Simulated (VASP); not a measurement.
Write the native input for VASP 6.6.1 that does the following.

| Quantity | Value |
| --- | --- |
| Task | relaxation of shape and atoms at fixed volume |
| Functional | PBE |
| Potentials or basis | VASP PAW PBE potentials, release 64 (Er_3, C), 4f in core |
| Cutoff | 600 eV |
| k mesh | 12 × 12 × 8 |
| Occupations | gaussian, width 0.1 eV |
| Spin | no spin polarisation |
| Dipole correction | no |
| Further INCAR settings | ALGO = Normal; EDIFF = 1e-07; IBRION = 2; EDIFFG = -0.01; NSW = 50; ISIF = 4 |

The structure of ErC3 lies in POSCAR:

```
ErC3
1.0
    2.9882309000     -1.7200547472      0.0278813022
    2.9882309000      1.7200547472      0.0278813022
   -2.0454817883      0.0000000000      5.0965060949
Er C
1 3
Direct
    0.0000000000      0.0000000000      0.5000000000
    0.5000000000      0.5000000000      0.0000000000
    0.5839925317      0.5839925317      0.2508684676
    0.4160074683      0.4160074683      0.7491315324
```

These files were run (other wordings do the same):

INCAR

```
SYSTEM = ErC3
PREC = Accurate
ENCUT = 600
EDIFF = 1E-7
ISMEAR = 0
SIGMA = 0.1
LREAL = .False.
LASPH = .True.
NELM = 200
ALGO = Normal
ISIF = 4
LWAVE = .False.
LCHARG = .False.
GGA = PE
IBRION = 2
NSW = 50
EDIFFG = -0.01
GGA_COMPAT = .False.
NELMIN = 4
LMAXMIX = 6
```

KPOINTS

```
Automatic mesh
0
Gamma
  12 12 8
  0 0 0
```

Potentials or basis: VASP PAW PBE potentials, release 64 (Er_3, C), 4f in core.

Command:

```sh
$ cat potpaw_PBE.64/Er_3/POTCAR potpaw_PBE.64/C/POTCAR > POTCAR
$ mpirun -np 1 vasp_std > vasp.out
```

It gave:

* Energy gained by relaxing: 2.3 meV/atom
* Ionic steps: 6
* Pressure after relaxing: 16.1 GPa
* Largest force after relaxing: 0.004 eV/Å
* Band gap on the k mesh: zero (an odd number of electrons rules out a gap without spin polarisation)

Caveat: spin-orbit coupling is left out, which moves the levels of the heavy elements; the 4f electrons are frozen in the core, so they carry no moment and show no levels; an odd number of electrons without spin polarisation forces a metal; a magnetic or distorted state may lie lower.

Run time: 11 min on 1 thread of AMD EPYC 9R45 (Zen 5), with other jobs on the host, peak memory 0.4 GiB.
